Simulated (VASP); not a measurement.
Runs of VASP 6.6.1 on Sr. The structure is that of space group Fm-3m (No. 225), or close to it. The cells are those of the table. 

```tsv
task	cell	k mesh	cutoff (eV)	smearing	gap on the mesh (eV)	pressure (GPa)	relaxed volume (Å³/atom)
single point	a = 4.184 Å, angles 60.0°, 1 atom	12 × 12 × 12	520	gaussian 0.1 eV	none	0.0	-
single point	a = 4.183 Å, angles 60.0°, 1 atom	10 × 10 × 10	520	gaussian 0.01 eV	none	0.0	-
single point	a = 4.200 Å, angles 60.0°, 1 atom	12 × 12 × 12	520	fermi-dirac 0.15 eV	none	0.0	-
relaxation of cell and atoms	relaxed from a = 4.183 Å, angles 60.0°, 1 atom	12 × 12 × 12	600	gaussian 0.1 eV	none	0.0	51.90
relaxation of cell and atoms	relaxed from a = 4.290 Å, angles 60.0°, 1 atom	10 × 10 × 10	600	gaussian 0.01 eV	none	0.0	(a)
relaxation of cell and atoms	relaxed from a = 4.184 Å, angles 60.0°, 1 atom	12 × 12 × 12	600	fermi-dirac 0.15 eV	none	0.0	52.51
single point	a = 4.290 Å, angles 60.0°, 1 atom	6 × 6 × 6	520	gaussian 0.1 eV	-	-0.8	-
```

Alike in all rows: level PBEsol; potentials or basis VASP PAW PBE potentials, release 64 (Sr_sv); no spin polarisation.

Task: Estimate the missing entries.

Result: (a) 51.80.

Caveats: the PAW data sets were made with another functional, which shifts forces and pressure a little.

A k mesh can miss the band edges, and the runs leave out spin-orbit coupling on Sr.

A gap of «none» marks levels without a gap at the run's occupations.

Wall times: PBEsol single point (4 runs), 11 to 28 s each; PBEsol cell relaxation (3 runs), 63 s to 2.5 min each. They ran on one MPI rank of Intel Xeon 8259CL. Launch command: `mpirun -np 1 vasp_std > vasp.out`. Each time covers all that its run computed. The hosts were shared with other jobs.
